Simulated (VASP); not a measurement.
# FeO (I4/mmm) in VASP: a series of runs, part 2 of 2

VASP 6.6.1. The steps go on from the part before.

**5. Single point, PBE+U**

This run uses another cell than the first one: it holds 4 atoms, not 2.

Input file INCAR:

```
SYSTEM = FeO
  PREC = Accurate
  ENCUT = 600
  EDIFF = 1E-6
  ISMEAR = -1
  SIGMA = 0.05
  LREAL = .False.
  LASPH = .True.
  NELM = 200
  ALGO = Normal
  ISIF = 2
  LWAVE = .False.
  LCHARG = .True.
  LMAXMIX = 4
  LDAU = .True.
  LDAUTYPE = 2
  LDAUL = 2 -1
  LDAUU = 4 0
  LDAUJ = 0 0
  LDAUPRINT = 1
  GGA = PE
  LELF = .True.
  LVHAR = .True.
  NBANDS = 22
  GGA_COMPAT = .False.
```

Input file KPOINTS:

```
regular mesh
0
Gamma
  8 8 8
  0 0 0
```

Input file POSCAR:

```
FeO
1.0
   -1.6021034130      1.6021034130      2.0833922500
    1.6021034130     -1.6021034130      2.0833922500
    3.2042068260      3.2042068260     -4.1667845000
Fe O
2 2
Direct
    0.0000000000      0.0000000000      0.0000000000
    0.0000000000      0.0000000000      0.5000000000
    0.5000000000      0.5000000000      0.0000000000
    0.5000000000      0.5000000000      0.5000000000
```

Potentials or basis: VASP PAW PBE potentials, release 64 (Fe, O).

Run with:

```console
cat potpaw_PBE.64/Fe/POTCAR potpaw_PBE.64/O/POTCAR > POTCAR
mpirun -np 1 vasp_std > vasp.out
```

OUTCAR:

```text
SYSTEM = FeO
   PREC = Accurate
   ENCUT = 600
   EDIFF = 1E-6
   ISMEAR = -1
   LREAL = .False.
   LASPH = .True.
   NELM = 200
   ISIF = 2
   GGA = PE

 ion  position               nearest neighbor table
   1  0.000  0.000  0.000-   3 2.08   3 2.08   3 2.27   3 2.27   4 2.27   4 2.27   2 3.08   2 3.08
                             2 3.08   2 3.08
   2  0.000  0.000  0.500-   4 2.08   4 2.08   4 2.27   4 2.27   3 2.27   3 2.27   1 3.08   1 3.08
                             1 3.08   1 3.08
   3  0.500  0.500  0.000-   1 2.08   1 2.08   1 2.27   1 2.27   2 2.27   2 2.27
   4  0.500  0.500  0.500-   2 2.08   2 2.08   2 2.27   2 2.27   1 2.27   1 2.27

  LATTYP: Found a base centered orthorhombic cell.
 ALAT       =     4.1667845000
 B/A-ratio  =     1.0875131051
 C/A-ratio  =     1.0875131051

  Lattice vectors:

 A1 = (  -1.6021034130,   1.6021034130,   2.0833922500)
 A2 = (   1.6021034130,  -1.6021034130,   2.0833922500)
 A3 = (   3.2042068260,   3.2042068260,   0.0000000000)

Analysis of symmetry for initial positions (statically):
=====================================================================
 Subroutine PRICEL returns following result:

  LATTYP: Found a body centered tetragonal cell.
 ALAT       =     3.2042068260
 C/A-ratio  =     1.3004105934

  Lattice vectors:

 A1 = (  -1.6021034130,   1.6021034130,   2.0833922500)
 A2 = (   1.6021034130,  -1.6021034130,   2.0833922500)
 A3 = (   1.6021034130,   1.6021034130,  -2.0833922500)

   2 primitive cells build up your supercell.
[... 233 lines left out ...]
  o =  0.1448  v =  0.0000  0.0000  0.0000  0.0000  0.0000 -0.0000 -0.0000 -1.0000  0.0000  0.0000      0.0000  0.0000  0.0000  0.0000  0.0000  0.0000  0.0000  0.0000  0.0000  0.0000
  o =  0.9560  v = -0.0000  0.0000  0.0000  0.0000  1.0000  0.0000  0.0000  0.0000  0.0000  0.0000      0.0000  0.0000  0.0000  0.0000  0.0000  0.0000  0.0000  0.0000  0.0000  0.0000
  o =  0.9560  v =  0.0000  0.0000  0.0000  0.0000  0.0000 -0.0000  0.0000  0.0000  0.0000  1.0000      0.0000  0.0000  0.0000  0.0000  0.0000  0.0000  0.0000  0.0000  0.0000  0.0000
  o =  0.9609  v =  0.0000  0.0000  0.0000  0.0000  0.0000  0.0000  0.7071 -0.0000 -0.7071 -0.0000      0.0000  0.0000  0.0000  0.0000  0.0000  0.0000  0.0000  0.0000  0.0000  0.0000
  o =  0.9609  v =  0.0000  0.7071 -0.0000 -0.7071 -0.0000  0.0000  0.0000  0.0000  0.0000  0.0000      0.0000  0.0000  0.0000  0.0000  0.0000  0.0000  0.0000  0.0000  0.0000  0.0000
  o =  0.9609  v =  0.0000  0.0000  0.0000  0.0000  0.0000  0.0000 -0.7071  0.0000 -0.7071  0.0000      0.0000  0.0000  0.0000  0.0000  0.0000  0.0000  0.0000  0.0000  0.0000  0.0000
  o =  0.9609  v =  0.0000 -0.7071  0.0000 -0.7071  0.0000  0.0000  0.0000  0.0000  0.0000  0.0000      0.0000  0.0000  0.0000  0.0000  0.0000  0.0000  0.0000  0.0000  0.0000  0.0000

 number of electron      27.9999997 magnetization

 Free energy of the ion-electron system (eV)
  ---------------------------------------------------
  ext. energy  EPLUGINS =         0.00000000
  ---------------------------------------------------
  free energy    TOTEN  =       -22.83600611 eV

  energy without entropy =      -22.83600611  energy(sigma->0) =      -22.83600611

 E-fermi :   4.1447     XC(G=0): -11.7716

 val. band max:        3.2066862369   @ k =   0.2500   0.2500   0.1250
 cond. band min:       4.8780451062   @ k =   0.0000   0.0000   0.0000
 fundamental gap:      1.6713588693
 Fermi energy:         4.1446581891

 k-point     1 :       0.0000    0.0000    0.0000
  band No.  band energies     occupation
      1     -14.8365      2.00000
      2     -13.8533      2.00000
      3      -1.4577      2.00000
      4       0.5998      2.00000
      5       0.9013      2.00000
      6       1.0624      2.00000
[... 589 lines left out ...]
     21      14.1897      0.00000
     22      15.1729      0.00000

 [... further k-points ...]

------------------------ aborting loop because EDIFF is reached ----------------------------------------

  FORCE on cell =-STRESS in cart. coord.  units (eV):
  Direction    XX          YY          ZZ          XY          YZ          ZX
  --------------------------------------------------------------------------------------
  -------------------------------------------------------------------------------------
  Total       -7.6851536     -7.6851536     -3.0606156     -0.0000163      0.0000000      0.0000000
  in kB     -287.8200272   -287.8200272   -114.6244443     -0.0006091      0.0000000      0.0000000
  external PRESSURE =    -230.0881662 kB  Pullay stress =       0.0000000 kB

 VOLUME and BASIS-vectors are now :
 -----------------------------------------------------------------------------
  energy-cutoff  :      600.00
  volume of cell :       42.78
      direct lattice vectors                 reciprocal lattice vectors
    -1.602103413  1.602103413  2.083392250     0.000000000  0.312089717  0.239993213
     1.602103413 -1.602103413  2.083392250     0.312089717  0.000000000  0.239993213
     3.204206826  3.204206826 -4.166784500     0.156044858  0.156044858  0.000000000

 POSITION                                       TOTAL-FORCE (eV/Angst)
 -----------------------------------------------------------------------------------
      0.00000      0.00000      0.00000        -0.000000      0.000000      0.000000
      1.60210      1.60210     -2.08339        -0.000000      0.000000     -0.000000
      0.00000      0.00000      2.08339         0.000000     -0.000000      0.000000
      1.60210      1.60210      0.00000         0.000000      0.000000     -0.000000
 -----------------------------------------------------------------------------------
    total drift:                                0.000000     -0.000000     -0.000000

  FREE ENERGIE OF THE ION-ELECTRON SYSTEM (eV)
  ---------------------------------------------------
  free  energy   TOTEN  =       -22.8360061107 eV

  energy  without entropy=      -22.8360061073  energy(sigma->0) =      -22.83600611
```

OSZICAR:

```text
N       E                     dE             d eps       ncg     rms          rms(c)
DAV:   1     0.261272007394E+03    0.26127E+03   -0.14830E+04  4684   0.169E+03
DAV:   2     0.849321812213E+01   -0.25278E+03   -0.23436E+03  4728   0.352E+02
DAV:   3    -0.208582465962E+02   -0.29351E+02   -0.27402E+02  5662   0.135E+02
DAV:   4    -0.218283250275E+02   -0.97008E+00   -0.96334E+00  5074   0.271E+01
DAV:   5    -0.218466950520E+02   -0.18370E-01   -0.18362E-01  5472   0.345E+00    0.179E+01
DAV:   6    -0.236683676313E+02   -0.18217E+01   -0.41484E+01  6206   0.874E+01    0.258E+01
DAV:   7    -0.196057232437E+02    0.40626E+01   -0.33093E+01  6192   0.813E+01    0.850E+00
DAV:   8    -0.214307271933E+02   -0.18250E+01   -0.21206E+00  4800   0.106E+01    0.598E+00
DAV:   9    -0.227709179430E+02   -0.13402E+01   -0.11438E+00  7384   0.135E+01    0.151E+00
DAV:  10    -0.228270819788E+02   -0.56164E-01   -0.18391E-01  5760   0.363E+00    0.103E+00
DAV:  11    -0.228362248849E+02   -0.91429E-02   -0.30910E-02  6220   0.205E+00    0.401E-01
DAV:  12    -0.228359258407E+02    0.29904E-03   -0.48220E-03  6992   0.118E+00    0.760E-02
DAV:  13    -0.228359604130E+02   -0.34572E-04   -0.32147E-04  6710   0.242E-01    0.352E-02
DAV:  14    -0.228360082284E+02   -0.47815E-04   -0.14225E-04  7684   0.171E-01    0.148E-02
DAV:  15    -0.228360065905E+02    0.16379E-05   -0.15987E-05  5266   0.378E-02    0.796E-03
DAV:  16    -0.228360061107E+02    0.47979E-06   -0.13033E-06  3654   0.213E-02
   1 F= -.22836006E+02 E0= -.22836006E+02  d E =-.345507E-08
```

Run time: 4.2 min. Hardware: 1 thread of Oxide Virtual Turin-like, shared host; peak memory 0.23 GiB.

What came out:

```yaml
Free_energy: -22.8360 eV
Pressure: -23.0 GPa
Band_gap_on_the_k_mesh: 1.67 eV
```

Eigenvalues of the final occupation matrices:
```csv
site,spin,trace,eigenvalues
site 1 d,1,3.13,0.11 0.14 0.96 0.96 0.96
site 1 d,2,3.13,0.11 0.14 0.96 0.96 0.96
site 2 d,1,3.13,0.11 0.14 0.96 0.96 0.96
site 2 d,2,3.13,0.11 0.14 0.96 0.96 0.96
```

Caveat: the stress differs along the axes, from -29 to -11 GPa; the run has no spin polarisation.

**6. The runs side by side**

| level | potentials or basis | spin | U | fixed moment (μB) | cell | k mesh | cutoff (eV) | gap on the mesh (eV) | pressure (GPa) | moment (μB) |
| --- | --- | --- | --- | --- | --- | --- | --- | --- | --- | --- |
| PBEsol | VASP PAW PBE potentials, release 64 (Fe, O) | collinear, ferromagnetic start | - | - | a = 3.138 Å, angles 117.3, 117.3, 94.8°, 2 atoms, atomic positions A | 12 × 12 × 12 | 520 | none | -22.4 | 4.01 |
| PBE | VASP PAW PBE potentials, release 64 (Fe_sv, O) | collinear, ferromagnetic start | - | 3.0 | a = 3.078 Å, angles 117.3, 117.3, 94.8°, 2 atoms, atomic positions A | 10 × 10 × 10 | 700 | - | -18.6 | 3.00 |
| PBEsol | VASP PAW PBE potentials, release 64 (Fe_sv, O) | collinear, ferromagnetic start | - | 2.2 | a = 3.078 Å, angles 117.3, 117.3, 94.8°, 2 atoms, atomic positions A | 10 × 10 × 10 | 700 | - | -32.0 | 2.20 |
| PBE+U | VASP PAW PBE potentials, release 64 (Fe, O) | off | Fe d U = 4.0 eV | - | a = 3.078, b = 3.078, c = 6.156 Å, angles 117.3, 117.3, 94.8°, 4 atoms, atomic positions B | 8 × 8 × 8 | 600 | 1.67 | -23.0 | - |

Alike in all rows: task single point; smearing fermi-dirac 0.05 eV.

Caveats: the cell stands under tension (at least some runs); a cell with one magnetic atom can't hold antiferromagnetic order, which such compounds often take (at least some runs); the PAW data sets were made with another functional, which shifts forces and pressure a little (at least some runs); the total moment is fixed, so each spin has its own Fermi level and the state may be an excited one (at least some runs); semilocal functionals often make such compounds metallic where correlation or magnetic order opens a gap, which also shifts bond lengths (at least some runs); the stress differs along the axes, from -29 to -11 GPa (at least some runs).

Total energies depend on the potentials used, so only differences within one code and one set of settings carry meaning.
